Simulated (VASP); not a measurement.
Set up this calculation in VASP 6.6.1, as the native input.

```
Task                   : single point
Functional             : r2SCAN
Potentials or basis    : VASP PAW PBE potentials, release 64 (O, Si)
Cutoff                 : 660 eV
k mesh                 : 4 × 4 × 4
Occupations            : fermi-dirac, width 0.1 eV
Spin                   : no spin polarisation
Dipole correction      : no
Further INCAR settings : ALGO = Normal; EDIFF = 1e-06; NBANDS = 34
```

The system is SiO2.

```
O Si
1.0
     4.79422    0.00000    0.00000
    -2.39711    4.15191    0.00000
     0.00000    0.00000    5.32847
O Si
6 3
Cartesian
  1.2537 1.2248 4.0869
  3.1067 0.4733 2.3108
  2.8310 2.4538 0.5346
  0.4339 1.6981 1.2415
  -1.1434 2.9271 3.0177
  0.7095 3.6786 4.7939
  2.1862 0.0000 3.5525
  -1.0931 1.8933 1.7764
  1.3040 2.2586 0.0002
```

These files were run (other wordings do the same):

POSCAR

```
SiO2
1.0
    4.7942166900      0.0000000000      0.0000000000
   -2.3971083400      4.1519123900      0.0000000000
    0.0000000000      0.0000000000      5.3284725300
O Si
6 3
Direct
    0.4090000000      0.2950000000      0.7670000000
    0.7050000000      0.1140000000      0.4336700000
    0.8860000000      0.5910000000      0.1003300000
    0.2950000000      0.4090000000      0.2330000000
    0.1140000000      0.7050000000      0.5663300000
    0.5910000000      0.8860000000      0.8996700000
    0.4560000000      0.0000000000      0.6667000000
    0.0000000000      0.4560000000      0.3333700000
    0.5440000000      0.5440000000      0.0000300000
```

INCAR.step1

```
ALGO = Normal
EDIFF = 1E-5
ENCUT = 660
GGA = PE
GGA_COMPAT = F
ISMEAR = -1
LASPH = T
LCHARG = F
LREAL = F
LWAVE = T
NBANDS = 34
NELM = 120
PREC = Accurate
SIGMA = 0.1
```

INCAR.step2

```
ALGO = Normal
EDIFF = 1E-6
ENCUT = 660
GGA_COMPAT = F
ISIF = 2
ISMEAR = -1
ISTART = 1
LASPH = T
LCHARG = T
LELF = T
LMIXTAU = T
LREAL = F
LVHAR = T
LWAVE = F
METAGGA = R2SCAN
NBANDS = 34
NELM = 120
PREC = Accurate
SIGMA = 0.1
```

KPOINTS

```
k-points
0
Gamma
  4 4 4
```

Potentials or basis: VASP PAW PBE potentials, release 64 (O, Si).

Launch:

```console
$ cat potpaw_PBE.64/O/POTCAR potpaw_PBE.64/Si/POTCAR > POTCAR
$ cp INCAR.step1 INCAR
$ mpirun -np 1 vasp_std > vasp.out
$ cp INCAR.step2 INCAR
$ mpirun -np 1 vasp_std > vasp.out
```

It gave:

```yaml
Pressure: -0.7 GPa
Largest_force: 0.595 eV/Å
Band_gap_on_the_k_mesh: 6.77 eV (least direct gap 6.92 eV)
```

Caveat: the PAW data sets were made with another functional, which shifts forces and pressure a little.

Run time: 15 min on 1 thread of Oxide Virtual Turin-like Processor, on a shared host, peak memory 0.32 GiB.
